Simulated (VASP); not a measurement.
# SrCl2 in VASP: further runs

SrCl2 is run at these levels: LDA, PBEsol, r2SCAN, PBE; tasks: single point.

Everything below comes from runs of VASP 6.6.1. Logs are shortened: lines on timing, memory, paths and dates and some standing lists are left out, and cuts for length are marked.

## (1) The cell of the first run

The cell holds a slab with vacuum, 3 atoms: a = 4.065 Å, b = 4.065 Å, c = 31.153 Å, α = 90.00°, β = 90.00°, γ = 120.00°.

## (2) Single point, LDA

The input, INCAR:

```
ALGO = Normal
DIPOL = 0.5 0.5 0.289
EDIFF = 1E-7
ENCUT = 520
IDIPOL = 3
ISIF = 2
ISMEAR = -1
LASPH = True
LCHARG = True
LDIPOL = True
LELF = True
LREAL = False
LVACPOTAV = True
LVHAR = True
LWAVE = False
NBANDS = 19
NELM = 80
PREC = Accurate
SIGMA = 0.02
```

The input, KPOINTS:

```
k-points
0
Gamma
  6 6 1
```

The input, POSCAR:

```
SrCl2
1.0
    4.0651965603      0.0000000000      0.0000000000
   -2.0325982802      3.5205634926      0.0000000000
    0.0000000000      0.0000000000     31.1533909600
Sr Cl
1 2
Direct
    0.3333333333      0.6666666667      0.2888931100
    0.6666666667      0.3333333333      0.3411519461
    0.6666666667      0.3333333333      0.2366342738
```

Potentials or basis: VASP PAW LDA potentials, release 64 (Sr_sv, Cl).

Started as:

```bash
$ cat potpaw_LDA.64/Sr_sv/POTCAR potpaw_LDA.64/Cl/POTCAR > POTCAR
$ mpirun -np 1 vasp_std > vasp.out
```

OUTCAR:

```text
EDIFF = 1E-7
   ENCUT = 520
   ISIF = 2
   ISMEAR = -1
   LASPH = True
   LREAL = False
   NELM = 80
   PREC = Accurate

 ion  position               nearest neighbor table
   1  0.333  0.667  0.289-   2 2.86   2 2.86   2 2.86   3 2.86   3 2.86   3 2.86
   2  0.667  0.333  0.341-   1 2.86   1 2.86   1 2.86
   3  0.667  0.333  0.237-   1 2.86   1 2.86   1 2.86

  LATTYP: Found a hexagonal cell.
 ALAT       =     4.0651965603
 C/A-ratio  =     7.6634402538

  Lattice vectors:

 A1 = (   4.0651965603,   0.0000000000,   0.0000000000)
 A2 = (  -2.0325982802,   3.5205634926,   0.0000000000)
 A3 = (   0.0000000000,   0.0000000000,  31.1533909600)

Analysis of symmetry for initial positions (statically):
=====================================================================
 Subroutine PRICEL returns:
 Original cell was already a primitive cell.

 Routine SETGRP: Setting up the symmetry group for a
 hexagonal supercell.

 Subroutine GETGRP returns: Found 12 space group operations
 (whereof  6 operations were pure point group operations)
 out of a pool of 24 trial point group operations.

The static configuration has the point symmetry C_3v.
 The point group associated with its full space group is D_3h.

Analysis of symmetry for dynamics (positions and initial velocities):
=====================================================================
 Subroutine PRICEL returns:
 Original cell was already a primitive cell.

 Routine SETGRP: Setting up the symmetry group for a
 hexagonal supercell.

 Subroutine GETGRP returns: Found 12 space group operations
 (whereof  6 operations were pure point group operations)
 out of a pool of 24 trial point group operations.

The dynamic configuration has the point symmetry C_3v.
 The point group associated with its full space group is D_3h.

 Subroutine INISYM returns: Found 12 space group operations
 (whereof  6 operations are pure point group operations),
 and found     1 'primitive' translations

----------------------------------------------------------------------------------------

                                     Primitive cell

  volume of cell :     445.8606

  direct lattice vectors                    reciprocal lattice vectors
     4.065196560  0.000000000  0.000000000     0.245990565  0.142022719  0.000000000
    -2.032598280  3.520563493  0.000000000     0.000000000  0.284045438  0.000000000
     0.000000000  0.000000000 31.153390960     0.000000000  0.000000000  0.032099234

  length of vectors
     4.065196560  4.065196560 31.153390960     0.284045438  0.284045438  0.032099234

  position of ions in fractional coordinates (direct lattice)
     0.333333333  0.666666667  0.288893110
     0.666666667  0.333333333  0.341151946
     0.666666667  0.333333333  0.236634274

  ion indices of the primitive-cell ions
   primitive index   ion index
                 1           1
                 2           2
                 3           3

----------------------------------------------------------------------------------------

 KPOINTS: k-points

Automatic generation of k-mesh.
 Grid dimensions read from file:
 generate k-points for:    6    6    1

 Generating k-lattice:

  Cartesian coordinates                     Fractional coordinates (reciprocal lattice)
     0.040998428  0.023670453  0.000000000     0.166666667 -0.000000000  0.000000000
     0.000000000  0.047340906  0.000000000     0.000000000  0.166666667  0.000000000
     0.000000000  0.000000000  0.032099234     0.000000000  0.000000000  1.000000000

  Length of vectors
     0.047340906  0.047340906  0.032099234

  Shift w.r.t. Gamma in fractional coordinates (k-lattice)
     0.000000000  0.000000000  0.000000000

 Subroutine IBZKPT returns following result:
 ===========================================

 Found      7 irreducible k-points:

 Following reciprocal coordinates:
            Coordinates               Weight
  0.000000  0.000000  0.000000      1.000000
  0.166667  0.000000  0.000000      6.000000
  0.333333  0.000000  0.000000      6.000000
  0.500000  0.000000  0.000000      3.000000
  0.166667  0.166667  0.000000      6.000000
  0.333333  0.166667  0.000000     12.000000
  0.333333  0.333333  0.000000      2.000000
   k-points           NKPTS =      7   k-points in BZ     NKDIM =      7   number of bands    NBANDS=     19
   number of dos      NEDOS =    301   number of ions     NIONS =      3
   total plane-waves  NPLWV = 216000
   dimension x,y,z NGX =    30 NGY =   30 NGZ =  240
   dimension x,y,z NGXF=    60 NGYF=   60 NGZF=  480
   ions per type =               1   2
   NGX,Y,Z   is equivalent  to a cutoff of  12.27, 12.27, 12.81 a.u.
   NGXF,Y,Z  is equivalent  to a cutoff of  24.54, 24.54, 25.61 a.u.
 SYSTEM =  unknown system
   PREC   = accura    normal or accurate (medium, high low for compatibility)
   ISTART =      0    job   : 0-new  1-cont  2-samecut
   ICHARG =      2    charge: 1-file 2-atom 10-const
   ISPIN  =      1    spin polarized calculation?
   LNONCOLLINEAR =      F non collinear calculations
   LSORBIT =      F    spin-orbit coupling
   LASPH  =      T    aspherical Exc in radial PAW
   ENCUT  =  520.0 eV  38.22 Ry    6.18 a.u.   7.56  7.56 57.92*2*pi/ulx,y,z
   NELM   =     80;   NELMIN=  2; NELMDL= -5     # of ELM steps
   EDIFF  = 0.1E-06   stopping-criterion for ELM
   LREAL  =      F    real-space projection
   EDIFFG = 0.1E-05   stopping-criterion for IOM
   NSW    =      0    number of steps for IOM
   IBRION =     -1    ionic relax: 0-MD 1-quasi-New 2-CG
   NFREE  =      0    steps in history (QN), initial steepest desc. (CG)
   ISIF   =      2    stress and relaxation
   ISYM   =      2    0-nonsym 1-usesym 2-fastsym
   POTIM  = 0.5000    time-step for ionic-motion
   TEBEG  =    0.0;   TEEND  =   0.0 temperature during run
   PSTRESS=    0.0 pullay stress
   NELECT =      24.0000    total number of electrons
   NUPDOWN=      -1.0000    fix difference up-down
   EMIN   =  10.00;   EMAX   =-10.00  energy-range for DOS
   EFERMI =   0.00;   METHOD = LEGACY
   ISMEAR =    -1;   SIGMA  =   0.02  broadening in eV -4-tet -1-fermi 0-gaus
   EFERMI_NEDOS =   21; number of points for ismear=-14 and -15
   IALGO  =     38    algorithm
   IMIX   =      4    mixing-type and parameters
     AMIX     =   0.40;   BMIX     =  1.00
     AMIX_MAG =   1.60;   BMIX_MAG =  1.00
  volume/ion in A,a.u.               =     148.62      1002.94
  Fermi-wavevector in a.u.,A,eV,Ry     =   0.618129  1.168094  5.198556  0.382083
  Thomas-Fermi vector in A             =   1.676461
   LORBIT       =      0    0 simple, 1 ext, 2 COOP (PROOUT), +10 PAW based schemes
   GGA     = CA    functional components
   LHFCALC =     F    Hartree Fock is set to
   AEXX    =    0.0000 exact exchange contribution
   IVDW    =     0    specifies the selected vdW correction
   LEPSILON=     F    determine dielectric tensor
   LRPA    =     F    only Hartree local field effects (RPA)
 non-spin polarized calculation
  energy-cutoff  :      520.00
  volume of cell :      445.86
 maximum number of plane-waves:     12077
   NGX = 15   NGY = 15   NGZ =115

 dipolmoment           0.000000      0.000000     -0.000002 electrons x Angstroem

 number of electron      23.9999999 magnetization

 dipolmoment           0.000000      0.000000      0.000001 electrons x Angstroem

 Free energy of the ion-electron system (eV)
  ---------------------------------------------------
  ext. energy  EPLUGINS =         0.00000000
  ---------------------------------------------------
  free energy    TOTEN  =       -13.23064021 eV

  energy without entropy =      -13.23064021  energy(sigma->0) =      -13.23064021

 E-fermi :  -6.2875     XC(G=0):  -1.9581

 val. band max:       -6.8261433261   @ k =   0.1667   0.1667   0.0000
 cond. band min:      -2.0409802342   @ k =   0.5000   0.0000   0.0000
 fundamental gap:      4.7851630919
 Fermi energy:        -6.2875246229

 k-point     1 :       0.0000    0.0000    0.0000
  band No.  band energies     occupation
      1     -39.1724      2.00000
      2     -21.6776      2.00000
      3     -21.2583      2.00000
      4     -21.2583      2.00000
      5     -19.5473      2.00000
      6     -18.6982      2.00000
[... 11 lines left out ...]
     18       0.7236      0.00000
     19       0.7236      0.00000

 k-point     2 :       0.1667    0.0000    0.0000
  band No.  band energies     occupation
      1     -39.1661      2.00000
      2     -21.6004      2.00000
      3     -21.4619      2.00000
      4     -21.2791      2.00000
      5     -19.3471      2.00000
      6     -18.7850      2.00000
[... 11 lines left out ...]
     18       1.0845      0.00000
     19       1.4187      0.00000

 k-point     3 :       0.3333    0.0000    0.0000
  band No.  band energies     occupation
      1     -39.1535      2.00000
      2     -21.7817      2.00000
      3     -21.4289      2.00000
      4     -21.3202      2.00000
      5     -19.0340      2.00000
      6     -18.9761      2.00000
[... 11 lines left out ...]
     18       1.8017      0.00000
     19       2.3050      0.00000

 k-point     4 :       0.5000    0.0000    0.0000
  band No.  band energies     occupation
      1     -39.1472      2.00000
      2     -21.9166      2.00000
      3     -21.3405      2.00000
      4     -21.3319      2.00000
      5     -19.0832      2.00000
      6     -18.9027      2.00000
[... 11 lines left out ...]
     18       2.1462      0.00000
     19       2.9602      0.00000

 k-point     5 :       0.1667    0.1667    0.0000
  band No.  band energies     occupation
      1     -39.1567      2.00000
      2     -21.6907      2.00000
      3     -21.4745      2.00000
      4     -21.3327      2.00000
      5     -19.1008      2.00000
      6     -18.9252      2.00000
[... 11 lines left out ...]
     18       1.4568      0.00000
     19       2.1192      0.00000

 k-point     6 :       0.3333    0.1667    0.0000
  band No.  band energies     occupation
      1     -39.1472      2.00000
      2     -21.8719      2.00000
      3     -21.3987      2.00000
      4     -21.3327      2.00000
      5     -19.0810      2.00000
      6     -18.8901      2.00000
[... 11 lines left out ...]
     18       2.5362      0.00000
     19       2.9423      0.00000

 k-point     7 :       0.3333    0.3333    0.0000
  band No.  band energies     occupation
      1     -39.1441      2.00000
      2     -21.8818      2.00000
      3     -21.4768      2.00000
      4     -21.2817      2.00000
      5     -19.1354      2.00000
      6     -18.8152      2.00000
[... 11 lines left out ...]
     18       3.1759      0.00000
     19       3.2472      0.00000

------------------------ aborting loop because EDIFF is reached ----------------------------------------

 vacuum level on the upper side and lower side of the slab       (xc-potential included)        -0.104        -0.102

  FORCE on cell =-STRESS in cart. coord.  units (eV):
  Direction    XX          YY          ZZ          XY          YZ          ZX
  --------------------------------------------------------------------------------------
  -------------------------------------------------------------------------------------
  Total        0.0941766      0.0941766      0.0878015     -0.0000000      0.0000000      0.0000000
  in kB        0.3384190      0.3384190      0.3155102     -0.0000000      0.0000000      0.0000000
  external PRESSURE =       0.3307827 kB  Pullay stress =       0.0000000 kB

 VOLUME and BASIS-vectors are now :
 -----------------------------------------------------------------------------
  energy-cutoff  :      520.00
  volume of cell :      445.86
      direct lattice vectors                 reciprocal lattice vectors
     4.065196560  0.000000000  0.000000000     0.245990565  0.142022719  0.000000000
    -2.032598280  3.520563493  0.000000000     0.000000000  0.284045438  0.000000000
     0.000000000  0.000000000 31.153390960     0.000000000  0.000000000  0.032099234

 POSITION                                       TOTAL-FORCE (eV/Angst)
 -----------------------------------------------------------------------------------
     -0.00000      2.34704      9.00000        -0.000000      0.000000     -0.000000
      2.03260      1.17352     10.62804         0.000000     -0.000000      0.035011
      2.03260      1.17352      7.37196         0.000000      0.000000     -0.035011
 -----------------------------------------------------------------------------------
    total drift:                               -0.000000      0.000000     -0.000031

  FREE ENERGIE OF THE ION-ELECTRON SYSTEM (eV)
  ---------------------------------------------------
  free  energy   TOTEN  =       -13.2306402079 eV

  energy  without entropy=      -13.2306402079  energy(sigma->0) =      -13.23064021

 vacuum level on the upper side and lower side of the slab         1.509         1.509
```

It took 78 s on 1 thread of Intel Xeon 6975P-C (Granite Rapids), shared host; peak memory 0.39 GiB.

What came out:

```
Free energy                            : -13.2306 eV
Largest force                          : 0.035 eV/Å
Band gap on the k mesh                 : 4.79 eV, indirect (least direct gap 4.83 eV)
Ionisation potential of the upper face : 8.34 eV
```

Forces on the atoms (eV/Å):
```
Sr   0.000  0.000  0.000
Cl   0.000  0.000  0.035
Cl   0.000  0.000 -0.035
```

Levels at points of the mesh, in eV from the valence-band top:
```tsv
k point	band 8	band 9	band 10	band 11	band 12	band 13	band 14	band 15	band 16	band 17
(0.00, 0.00, 0.00)	-0.77	-0.77	-0.49	-0.49	-0.05	4.98	6.42	6.93	6.93	7.22
(0.50, 0.00, 0.00)	-1.34	-1.27	-0.90	-0.62	-0.05	4.79	7.32	8.08	8.72	8.76
```

## (3) Single point, PBEsol

This run uses another cell than the first one, of 154.12 Å³/atom, 1.037 times its volume.

The input, INCAR:

```
SYSTEM = SrCl2
ALGO = Normal
DIPOL = 0.5 0.5 0.289
EDIFF = 1E-7
ENCUT = 520
GGA = PS
IDIPOL = 3
ISIF = 2
ISMEAR = -1
LASPH = .True.
LCHARG = .False.
LDIPOL = .True.
LREAL = .False.
LWAVE = .False.
NBANDS = 19
NELM = 100
PREC = Accurate
SIGMA = 0.02
```

The input, KPOINTS:

```
k-points
0
Gamma
  6 6 1
  0 0 0
```

The input, POSCAR:

```
SrCl2
1.0
    4.1397274440      0.0000000000      0.0000000000
   -2.0698637220      3.5851091312      0.0000000000
    0.0000000000      0.0000000000     31.1533909600
Sr Cl
1 2
Direct
    0.3333333333      0.6666666667      0.2888931100
    0.6666666667      0.3333333333      0.3414725856
    0.6666666667      0.3333333333      0.2363136343
```

Potentials or basis: VASP PAW PBE potentials, release 64 (Sr_sv, Cl).

Started as:

```bash
$ cat potpaw_PBE.64/Sr_sv/POTCAR potpaw_PBE.64/Cl/POTCAR > POTCAR
$ mpirun -np 1 vasp_std > vasp.out
```

It took 85 s on 1 thread of Intel Xeon 6975P-C (Granite Rapids), shared host; peak memory 0.55 GiB.

The run converged. Its results:

```
Free energy            : -12.6704 eV
Largest force          : 0.030 eV/Å
Band gap on the k mesh : 4.92 eV, indirect (least direct gap 4.96 eV)
```

Forces on the atoms (eV/Å):
```
Sr   0.000  0.000  0.000
Cl   0.000  0.000  0.030
Cl   0.000  0.000 -0.030
```

Levels at points of the mesh, in eV from the valence-band top:
```
           k point  band 8  band 9  band 10  band 11  band 12  band 13  band 14  band 15  band 16  band 17
(0.00, 0.00, 0.00)   -0.79   -0.79    -0.52    -0.52    -0.03     5.02     6.51     6.91     6.91     7.21
(0.50, 0.00, 0.00)   -1.33   -1.21    -0.88    -0.66    -0.04     4.92     7.31     8.00     8.59     8.65
```

Caveat: the PAW data sets were made with another functional, which shifts forces and pressure a little.

## (4) Single point, r2SCAN

This run uses another cell than the first one, of 157.67 Å³/atom, 1.061 times its volume.

The input, POSCAR:

```
SrCl2
1.0
    4.1871132615      0.0000000000      0.0000000000
   -2.0935566308      3.6261464530      0.0000000000
    0.0000000000      0.0000000000     31.1533909600
Sr Cl
1 2
Direct
    0.3333333333      0.6666666667      0.2888931100
    0.6666666667      0.3333333333      0.3419824033
    0.6666666667      0.3333333333      0.2358038166
```

The input, INCAR.step1:

```
PREC = Accurate
ENCUT = 520
ISMEAR = -1
SIGMA = 0.02
LREAL = False
LASPH = True
NELM = 100
LDIPOL = True
IDIPOL = 3
DIPOL = 0.5 0.5 0.289
NBANDS = 19
GGA = PE
ALGO = Normal
EDIFF = 1E-4
LWAVE = True
LCHARG = False
```

The input, INCAR.step2:

```
PREC = Accurate
ENCUT = 520
EDIFF = 1E-6
ISMEAR = -1
SIGMA = 0.02
LREAL = False
LASPH = True
NELM = 100
ALGO = Normal
ISIF = 2
LWAVE = False
LCHARG = False
LDIPOL = True
IDIPOL = 3
DIPOL = 0.5 0.5 0.289
METAGGA = R2SCAN
LMIXTAU = True
NBANDS = 19
ISTART = 1
```

The input, KPOINTS:

```
Automatic mesh
0
Gamma
  6 6 1
```

Started as:

```bash
$ cat potpaw_PBE.64/Sr_sv/POTCAR potpaw_PBE.64/Cl/POTCAR > POTCAR
$ cp INCAR.step1 INCAR
$ mpirun -np 1 vasp_std > vasp.out
$ cp INCAR.step2 INCAR
$ mpirun -np 1 vasp_std > vasp.out
```

Run time: 5 min. Hardware: 1 thread of Intel Xeon 6975P-C (Granite Rapids), shared host; peak memory 0.6 GiB.

Results (log left out):

```yaml
Free_energy: -34.9425 eV
Largest_force: 0.019 eV/Å
Band_gap_on_the_k_mesh: 5.45 eV, indirect (least direct gap 5.48 eV)
```

Forces on the atoms (eV/Å):
```
Sr   0.000  0.000  0.000
Cl   0.000  0.000  0.019
Cl   0.000  0.000 -0.019
```

Levels at points of the mesh, in eV from the valence-band top:
| k point | band 10 | band 11 | band 12 | band 13 | band 14 | band 15 |
| --- | --- | --- | --- | --- | --- | --- |
| (0.00, 0.00, 0.00) | -0.52 | -0.52 | -0.02 | 5.63 | 7.13 | 7.50 |
| (0.50, 0.00, 0.00) | -0.85 | -0.68 | -0.03 | 5.45 | 7.95 | 8.56 |

Caveat: the PAW data sets were made with another functional, which shifts forces and pressure a little.

## (5) Single point, PBE

This run uses another cell than the first one, of 157.67 Å³/atom, 1.061 times its volume.

The input, INCAR:

```
ALGO     = Normal         # electronic algorithm
DIPOL    = 0.5 0.5 0.289
EDIFF    = 1E-6           # SCF threshold, eV
ENCUT    = 520            # plane-wave cutoff, eV
GGA      = PE             # functional
IDIPOL   = 3            
ISIF     = 2              # what is computed and relaxed
ISMEAR   = -1             # smearing method
LASPH    = True           # aspherical terms in the spheres
LCHARG   = True           # write CHGCAR
LDIPOL   = True         
LELF     = True           # ELF
LREAL    = False          # projectors in reciprocal space
LVACPOTAV= True         
LVHAR    = True         
LWAVE    = False          # write WAVECAR
NBANDS   = 19             # bands
NELM     = 80             # most SCF steps
PREC     = Accurate       # precision mode
SIGMA    = 0.02           # smearing width, eV
```

The input, KPOINTS:

```
k-points
0
Gamma
  12 12 1
```

POSCAR is that of step 4.

Started as:

```bash
$ cat potpaw_PBE.64/Sr_sv/POTCAR potpaw_PBE.64/Cl/POTCAR > POTCAR
$ mpirun -np 1 vasp_std > vasp.out
```

Run time: 3 min. Hardware: 1 thread of Intel Xeon 6975P-C (Granite Rapids), shared host; peak memory 0.62 GiB.

It converged, with:

```yaml
Free_energy: -12.1937 eV
Largest_force: 0.064 eV/Å
Band_gap_on_the_k_mesh: 5.02 eV, indirect (least direct gap 5.06 eV)
```

Forces on the atoms (eV/Å):
```
Sr   0.000  0.000  0.000
Cl   0.000  0.000  0.064
Cl   0.000  0.000 -0.064
```

Levels at points of the mesh, in eV from the valence-band top:
| k point | band 8 | band 9 | band 10 | band 11 | band 12 | band 13 | band 14 | band 15 | band 16 | band 17 |
| --- | --- | --- | --- | --- | --- | --- | --- | --- | --- | --- |
| (0.00, 0.00, 0.00) | -0.76 | -0.76 | -0.50 | -0.50 | -0.03 | 5.05 | 6.53 | 6.89 | 6.89 | 7.15 |
| (0.50, 0.00, 0.00) | -1.28 | -1.15 | -0.83 | -0.65 | -0.03 | 5.02 | 7.29 | 7.91 | 8.46 | 8.58 |

## (6) The runs side by side

```tsv
level	potentials or basis	cell	k mesh	gap on the mesh (eV)	largest force (eV/Å)
LDA	VASP PAW LDA potentials, release 64 (Sr_sv, Cl)	a = 4.065, b = 4.065, c = 31.153 Å, angles 90.0, 90.0, 120.0°, 3 atoms	6 × 6 × 1	4.79	0.04
PBEsol	VASP PAW PBE potentials, release 64 (Sr_sv, Cl)	a = 4.140, b = 4.140, c = 31.153 Å, angles 90.0, 90.0, 120.0°, 3 atoms	6 × 6 × 1	4.92	0.03
r2SCAN	VASP PAW PBE potentials, release 64 (Sr_sv, Cl)	a = 4.187, b = 4.187, c = 31.153 Å, angles 90.0, 90.0, 120.0°, 3 atoms	6 × 6 × 1	5.45	0.02
PBE	VASP PAW PBE potentials, release 64 (Sr_sv, Cl)	a = 4.187, b = 4.187, c = 31.153 Å, angles 90.0, 90.0, 120.0°, 3 atoms	12 × 12 × 1	5.02	0.06
```

Alike in all rows: task single point; no spin polarisation; cutoff (eV) 520; smearing fermi-dirac 0.02 eV.

Caveats: the PAW data sets were made with another functional, which shifts forces and pressure a little (some runs).

Total energies depend on the potentials used, so only differences within one code and one set of settings carry meaning.
